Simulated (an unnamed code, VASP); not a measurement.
**TiO2: VASP beside the unnamed code**

```
Ti O
1.0
     4.59694    0.00000    0.00000
     0.00000    4.59694    0.00000
     0.00000    0.00000    2.95354
Ti O
2 4
Direct
  0.00000 0.00000 0.00000
  0.50000 0.50000 0.50000
  0.30463 0.30463 0.00000
  0.19537 0.80463 0.50000
  0.69537 0.69537 0.00000
  0.80463 0.19537 0.50000
```

Alike in both runs: functional r2SCAN; k mesh 12 × 12 × 18; occupations gaussian, width 0.02 eV; no spin polarisation.

The unnamed code relaxed the structure, and its values are those at the end. VASP's run is a single point on that final structure, the one shown.

|  | VASP | unnamed code |
| --- | --- | --- |
| version | VASP 6.6.1 | unnamed code |
| potentials or method | VASP PAW PBE potentials, release 64 (Ti_sv, O) | scalar-relativistic, plane waves, PAW |
| plane-wave cutoff (eV) | 520 | 500 |
| valence electrons in the cell | 48 | 48 |

```csv
,VASP,unnamed code,unnamed code less VASP
gap on the k mesh at the Fermi level (eV),2.23,2.22,-0.009
least direct gap on the mesh (eV),2.23,2.22,-0.009
pressure (GPa),1.3,0.0,-1.26
rms of the force components (eV/Å),0.017,0.001,-0.0159
```

VASP's potentials were made for PBE, not for r2SCAN.

Run times:

|  | VASP | unnamed code |
| --- | --- | --- |
| wall time | not given | 78 s |
| run on | 1 core | 4 threads |
| processor | Intel Xeon 6975P-C (Granite Rapids) | Intel Xeon Platinum 8259CL (Skylake/Cascade Lake) |
| launch command | `mpirun -np 1 vasp_std > vasp.out` | `dft run input.yaml --threads 4 --pin off --max-ram 14336MiB --backend cpu --events-out ev --progress --plain --runs-dir out` |

Each run was timed once on a shared host, so it is rough. The unnamed code's time covers its whole relaxation, of 5 steps. The unnamed code was a development build.
